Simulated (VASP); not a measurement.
Wanted: the native input for a VASP 6.6.1 run.

- Task: single point
- Functional: LDA
- Potentials or basis: VASP PAW LDA potentials, release 64 (Cu)
- Cutoff: 520 eV
- k mesh: 8 × 8 × 1
- Occupations: methfessel-paxton, width 0.05 eV
- Spin: no spin polarisation
- Dipole correction: yes
- Electric field (eV/Å): -0.2 eV/Å
- Further INCAR settings: ALGO = Normal; EDIFF = 1e-06; NBANDS = 30; NELMDL = -8; EFIELD = -0.2

The structure of Cu lies in POSCAR:

```
Cu
1.0
    2.5340970000      0.0000000000      0.0000000000
   -1.2670480000      2.1945920000      0.0000000000
    0.0000000000      0.0000000000     20.1688565000
Cu
4
Direct
    0.3333333333      0.6666666667      0.3470697508
    0.6666666667      0.3333333333      0.4490232503
    0.3333333333      0.6666666667      0.5509767497
    0.6666666667      0.3333333333      0.6529302492
```

One way to write it, as run:

INCAR

```
SYSTEM = Cu
PREC = Accurate ; ENCUT = 520
EDIFF = 1E-6 ; ISMEAR = 1
SIGMA = 0.05 ; LREAL = .FALSE.
LASPH = .TRUE. ; NELM = 120
ALGO = Normal ; ISIF = 2
LWAVE = .FALSE. ; LCHARG = .FALSE.
LDIPOL = .TRUE. ; IDIPOL = 3
DIPOL = 0.5 0.5 0.500 ; NBANDS = 30
EFIELD = -0.2 ; GGA_COMPAT = .FALSE.
NELMDL = -8
```

KPOINTS

```
Automatic mesh
0
G
  8 8 1
  0 0 0
```

Potentials or basis: VASP PAW LDA potentials, release 64 (Cu).

Launch:

```bash
$ cat potpaw_LDA.64/Cu/POTCAR > POTCAR
$ mpirun -np 1 vasp_std > vasp.out
```

It gave:

```json
{
  "Largest force": "0.238 eV/Å",
  "Band gap on the k mesh": "zero (bands 22 and 23 overlap by 4.55 eV)"
}
```

It took 58 s on 1 thread of Intel(R) Xeon(R) Processor (Emerald Rapids) (shared host), peak memory 0.2 GiB.
